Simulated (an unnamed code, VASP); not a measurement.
## One calculation of Cu3O2, two programs

```
Cu O
1.0
     2.96735    1.71320    2.20776
    -2.96735    1.71320    2.20776
     0.00000   -3.42640    2.20776
Cu O
3 2
Direct
  0.50000 0.00000 0.00000
  0.00000 0.50000 0.00000
  0.00000 0.00000 0.50000
  0.26160 0.26160 0.26160
  0.73840 0.73840 0.73840
```

Alike in both runs: functional PBE; k mesh 12 × 12 × 12; occupations fermi-dirac, width 0.15 eV; no spin polarisation.

The unnamed code relaxed the structure, and its values are those at the end. VASP's run is a single point on that final structure, the one shown.

```csv
,VASP,unnamed code
version,VASP 6.6.1,unnamed code
potentials or method,"VASP PAW PBE potentials, release 64 (Cu, O)","scalar-relativistic, plane waves, PAW"
plane-wave cutoff (eV),600,420
valence electrons in the cell,45,69
```

VASP gave:

* gap on the k mesh at the Fermi level (eV): none
* pressure (GPa): 0.8
* rms of the force components (eV/Å): 0.029

Question: Estimate the unnamed code's values.

Answer: gap on the k mesh at the Fermi level (eV): none; pressure (GPa): 0.0; rms of the force components (eV/Å): 0.000.

A gap of «none» marks a metal or a gap that the smearing closes. With one functional, cell and mesh, what is left measures potentials, basis and numerics. VASP's potentials hold 45 valence electrons a cell and the unnamed code's 69, so a difference there can come from the potentials and not from the codes.

Run times:

- unnamed code: 234 s of wall time on 1 thread of an Intel Xeon Platinum 8488C (Sapphire Rapids), started by `dft run input.yaml --threads 1 --pin off --max-ram 3072MiB --backend cpu --events-out ev --progress --plain --runs-dir out`.

Each time is that of a single run on a host shared with other jobs, which can slow it. The unnamed code's time covers its whole relaxation, of 9 steps. The unnamed code was a development build.
